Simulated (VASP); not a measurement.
Set up this calculation in VASP 6.6.1, as the native input.

```yaml
Task: electric field gradients
Functional: PBE
Potentials_or_basis: VASP PAW PBE potentials, release 64 (Ga_d, As)
Cutoff: 400 eV
k_mesh: 11 × 11 × 11
Occupations: fermi-dirac, width 0.05 eV
Spin: no spin polarisation
Dipole_correction: no
Further_INCAR_settings: ALGO = Normal; EDIFF = 1e-08; NBANDS = 16
```

The structure of GaAs lies in POSCAR:

```
GaAs
1.0
    0.0565370000      2.8551185000      2.8551185000
    2.8551185000      0.0565370000      2.8551185000
    2.8551185000      2.8551185000      0.0565370000
Ga As
1 1
Direct
    0.0000000000      0.0000000000      0.0000000000
    0.7500000000      0.7500000000      0.7500000000
```

This cell differs from its parent crystal: equal xy, yz and zx shear strains of +2 %.

These files were run (other wordings do the same):

INCAR

```
PREC     = Accurate       # precision mode
ENCUT    = 400            # plane-wave cutoff, eV
EDIFF    = 1E-8           # SCF threshold, eV
ISMEAR   = -1             # smearing method
SIGMA    = 0.05           # smearing width, eV
LREAL    = F              # projectors in reciprocal space
LASPH    = T              # aspherical terms in the spheres
NELM     = 120            # most SCF steps
ALGO     = Normal         # electronic algorithm
ISIF     = 2              # what is computed and relaxed
LWAVE    = F              # write WAVECAR
LCHARG   = F              # write CHGCAR
GGA      = PE             # functional
LEFG     = T            
NBANDS   = 16             # bands
GGA_COMPAT= F
```

KPOINTS

```
regular mesh
0
Gamma
  11 11 11
```

Potentials or basis: VASP PAW PBE potentials, release 64 (Ga_d, As).

Run with:

```console
$ cat potpaw_PBE.64/Ga_d/POTCAR potpaw_PBE.64/As/POTCAR > POTCAR
$ mpirun -np 1 vasp_std > vasp.out
```

It gave:

* Pressure: 3.4 GPa
* Largest force: 0.246 eV/Å
* Band gap on the k mesh: 0.48 eV
* Largest electric field gradient by atom: Ga +16.8; As +17.0 V/Å²

Caveat: the cell differs from its parent crystal (equal xy, yz and zx shear strains of +2 %); the cell stands under pressure; semilocal functionals underestimate gaps, and a narrow one can read as zero; without QUAD_EFG the Cq values of the log hold for a quadrupole moment of 1 mb, not for the nuclei.

It took 44 s on 1 thread of Intel(R) Xeon(R) Platinum 8559C (Emerald Rapids), with other jobs on the host, peak memory 0.21 GiB.
